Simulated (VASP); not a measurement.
Wanted: the native input for a VASP 6.6.1 run.

```yaml
Task: single point
Functional: PBE
Potentials_or_basis: VASP PAW PBE potentials, release 64 (B, Pt)
Cutoff: 500 eV
k_mesh: 12 × 12 × 12
Occupations: fermi-dirac, width 0.05 eV
Spin: no spin polarisation
Dipole_correction: no
Further_INCAR_settings: ALGO = Normal; EDIFF = 1e-06; NBANDS = 14
```

The structure of BPt lies in POSCAR:

```
BPt
1.0
   -1.5895422919      1.5895422919      2.2211954042
    1.5895422919     -1.5895422919      2.2211954042
    1.5895422919      1.5895422919     -2.2211954042
B Pt
1 1
Direct
    0.5000000000      0.5000000000      0.0000000000
    0.0000000000      0.0000000000      0.0000000000
```

These files were run (other wordings do the same):

INCAR

```
SYSTEM = BPt
PREC = Accurate ; ENCUT = 500
EDIFF = 1E-6 ; ISMEAR = -1
SIGMA = 0.05 ; LREAL = .False.
LASPH = .True. ; NELM = 120
ALGO = Normal ; ISIF = 2
LWAVE = .False. ; LCHARG = .False.
GGA = PE ; NBANDS = 14
GGA_COMPAT = .False.
```

KPOINTS

```
regular mesh
0
Gamma
  12 12 12
  0 0 0
```

Potentials or basis: VASP PAW PBE potentials, release 64 (B, Pt).

Run with:

```console
$ cat potpaw_PBE.64/B/POTCAR potpaw_PBE.64/Pt/POTCAR > POTCAR
$ mpirun -np 1 vasp_std > vasp.out
```

Results of the run:

| Item | Value |
| --- | --- |
| Pressure | 9.7 GPa |
| Band gap on the k mesh | zero (an odd number of electrons rules out a gap without spin polarisation) |

Caveat: the cell stands under pressure; spin-orbit coupling is left out, which moves the levels of the heavy elements; an odd number of electrons without spin polarisation forces a metal; a magnetic or distorted state may lie lower.

Wall time 29 s on 1 thread of Intel Xeon 8481C (shared host), peak memory 0.18 GiB.
